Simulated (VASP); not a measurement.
GaBAs2: single point with r2SCAN

The system is GaBAs2.

```
B Ga As
1.0
     1.84754    1.06668    6.12991
    -1.84754    1.06668    6.12991
     0.00000   -2.13336    6.12991
B Ga As
1 1 2
Direct
  0.99812 0.99812 0.99812
  0.49930 0.49930 0.49930
  0.36688 0.36688 0.36688
  0.88570 0.88570 0.88570
```

* Program: VASP 6.6.1
* Task: single point
* Functional: r2SCAN
* Potentials or basis: VASP PAW PBE potentials, release 64 (B, Ga_d, As)
* Cutoff: 550 eV
* k mesh: 6 × 6 × 6
* Occupations: gaussian, width 0.01 eV
* Spin: no spin polarisation

```json
{
  "Pressure": "0.1 GPa",
  "Largest force": "0.025 eV/Å",
  "Band gap on the k mesh": "0.61 eV"
}
```

Forces in eV/Å, atoms in the order of the input:
```
B    0.000  0.000  0.025
Ga   0.000  0.000  0.002
As   0.000  0.000 -0.011
As   0.000  0.000 -0.016
```

Stress tensor (GPa, compression positive):
```
0.16 0.00 0.00
0.00 0.16 0.00
0.00 0.00 0.03
```

Levels at points of the mesh, in eV from the valence-band top:
```tsv
k point	band 10	band 11	band 12	band 13	band 14	band 15	band 16	band 17
(0.00, 0.00, 0.00)	-2.36	-0.85	0.00	0.00	0.61	2.13	2.78	2.78
(0.50, 0.00, 0.00)	-4.90	-4.53	-3.82	-2.31	1.29	2.81	4.57	4.98
(0.50, 0.50, 0.00)	-4.13	-4.11	-2.16	-1.63	0.70	1.07	1.58	4.19
(0.50, 0.50, 0.50)	-2.21	-2.21	-0.52	-0.52	0.73	3.02	3.45	3.45
```

It took 12 min on 1 thread of Intel Xeon 8481C, with other jobs on the host, peak memory 0.42 GiB.

Caveat: semilocal functionals underestimate gaps, and a narrow one can read as zero; the PAW data sets were made with another functional, which shifts forces and pressure a little. A k mesh can miss the band edges.
